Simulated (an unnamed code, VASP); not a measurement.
Two plane-wave programs on Sn3Cl2

```
Sn Cl
1.0
     4.54009    0.00000    0.00000
    -2.27005    3.93184    0.00000
     0.00000    0.00000    7.06365
Sn Cl
3 2
Direct
  0.00000 0.00000 0.00000
  0.33333 0.66667 0.64500
  0.66667 0.33333 0.35500
  0.33333 0.66667 0.24500
  0.66667 0.33333 0.75500
```

Alike in both runs: task single point; functional PBE; k mesh 6 × 6 × 4; occupations gaussian, width 0.1 eV; no spin polarisation.

|  | VASP | unnamed code |
| --- | --- | --- |
| version | VASP 6.6.1 | unnamed code |
| potentials or method | VASP PAW PBE potentials, release 64 (Sn_d, Cl) | scalar-relativistic, plane waves, PAW |
| plane-wave cutoff (eV) | 520 | 420 |
| valence electrons in the cell | 56 | 56 |

```tsv
	VASP	unnamed code	unnamed code less VASP
gap on the k mesh at the Fermi level (eV)	none	none	-
pressure (GPa)	11.5	11.5	+0.01
traceless stress, the component that is largest in VASP (GPa)	-0.93	-0.94	-0.004
rms of the force components (eV/Å)	0.788	0.785	-0.0022
```

Atom by atom the forces differ by 0.002 eV/Å (rms over components). A gap of «none» marks a metal or a gap that the smearing closes. With one functional, cell and mesh, what is left measures potentials, basis and numerics.

Cost of the runs:

|  | VASP | unnamed code |
| --- | --- | --- |
| wall time | not given | 5.3 s |
| run on | 1 core | 1 thread |
| processor | Intel Xeon Platinum 8559C (Emerald Rapids) | Arm Neoverse V2 |
| launch command | `mpirun -np 1 vasp_std > vasp.out` | `dft run input.yaml --threads 1 --pin off --max-ram 2560MiB --backend cpu --events-out ev --progress --plain --runs-dir out` |

Each time is that of a single run on a host shared with other jobs, which can slow it. A time includes anything else that the run computed. The unnamed code was a development build. These times show the scale of the cost.
